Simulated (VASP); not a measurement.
Crystal: SiO2.

```xyz
12
Lattice="-2.6233 4.7768 4.4417 2.6233 -4.7768 4.4417 2.6233 4.7768 -4.4417" Properties=species:S:1:pos:R:3 pbc="T T T"
Si    2.6233   -0.8083    3.0643
Si    2.6233    3.9685   -3.0643
Si    0.0000    5.5850    1.3774
Si    0.0000    0.8083    7.5059
O     0.0000    4.7768    0.0000
O     0.0000    0.0000    0.0000
O    -1.3117    5.1892    2.2208
O     1.3117   -0.4125    2.2208
O     1.3117    4.3643   -2.2208
O     1.3117    5.1892    2.2208
O     0.0000    7.1651    1.0599
O     2.6233   -2.3884    3.3818
```

* Program: VASP 6.6.1
* Task: relaxation of cell and atoms
* Functional: PBEsol
* Dispersion: D4
* Potentials or basis: VASP PAW PBE potentials, release 64 (Si, O)
* Cutoff: 600 eV
* k mesh: 6 × 6 × 6
* Occupations: fermi-dirac, width 0.05 eV
* Spin: no spin polarisation

At the start: pressure 1.7 GPa; volume 18.55 Å³/atom.

Problem. How do energy, volume and symmetry change on relaxing?

Solution. Over 59 steps the energy falls by 2.9 meV/atom and the volume is 17.95 Å³/atom (-3.2 %); space group Imma (No. 74, to 0.1 Å) before and after.

The path:
```tsv
step	energy change (eV)	largest force (eV/Å)	pressure (GPa)	volume (Å³)
1	0.0000	0.1989	1.70	222.64
3	-0.0165	0.0497	-0.05	225.37
5	-0.0168	0.0610	-0.03	225.23
7	-0.0171	0.0274	-0.03	225.17
9	-0.0175	0.0176	0.00	224.91
11	-0.0176	0.0242	0.07	224.72
13	-0.0178	0.0284	0.00	224.76
15	-0.0179	0.0314	-0.05	224.82
17	-0.0183	0.0158	-0.06	224.72
19	-0.0187	0.0392	-0.06	224.54
21	-0.0193	0.0435	0.07	224.11
23	-0.0194	0.0666	0.11	223.97
25	-0.0197	0.0653	0.12	223.86
27	-0.0208	0.0606	0.20	223.34
29	-0.0237	0.0816	0.39	221.29
31	-0.0263	0.1190	-0.08	221.16
33	-0.0278	0.0243	-0.50	220.72
35	-0.0300	0.1057	-0.20	219.16
37	-0.0312	0.0538	0.04	218.08
39	-0.0321	0.0356	0.09	217.49
41	-0.0338	0.0142	-0.04	216.40
43	-0.0339	0.0245	-0.01	216.21
45	-0.0341	0.0414	0.08	215.90
47	-0.0342	0.0222	0.11	215.70
49	-0.0343	0.0279	-0.04	215.81
51	-0.0344	0.0500	-0.09	215.74
53	-0.0345	0.0200	-0.05	215.70
55	-0.0346	0.0174	0.03	215.44
57	-0.0346	0.0151	0.02	215.42
59	-0.0347	0.0086	-0.04	215.46
```

Final structure:
```
Si O
1.0
    -2.63611    4.50390    4.53681
     2.63611   -4.50390    4.53681
     2.63611    4.50390   -4.53681
Si O
4 8
Direct
  0.26667 0.83809 0.42857
  0.09048 0.16191 0.92857
  0.73333 0.16191 0.57143
  0.90952 0.83809 0.07143
  0.50000 0.00000 0.50000
  0.00000 0.00000 0.00000
  0.76625 0.00000 0.26625
  0.23375 0.50000 0.23375
  0.23375 0.00000 0.73375
  0.76625 0.50000 0.76625
  0.89717 0.14717 0.75000
  0.10283 0.85283 0.25000
```

Caveat: the PAW data sets were made with another functional, which shifts forces and pressure a little.

The PBEsol+D4 cell relaxation behind this (12 atoms in its input) took 71 min (wall time) on 4 MPI ranks of Intel Xeon Platinum 8488C (Sapphire Rapids). The command was `mpirun -np 4 vasp_std > vasp.out`. The host was shared with other jobs, which can slow a run.
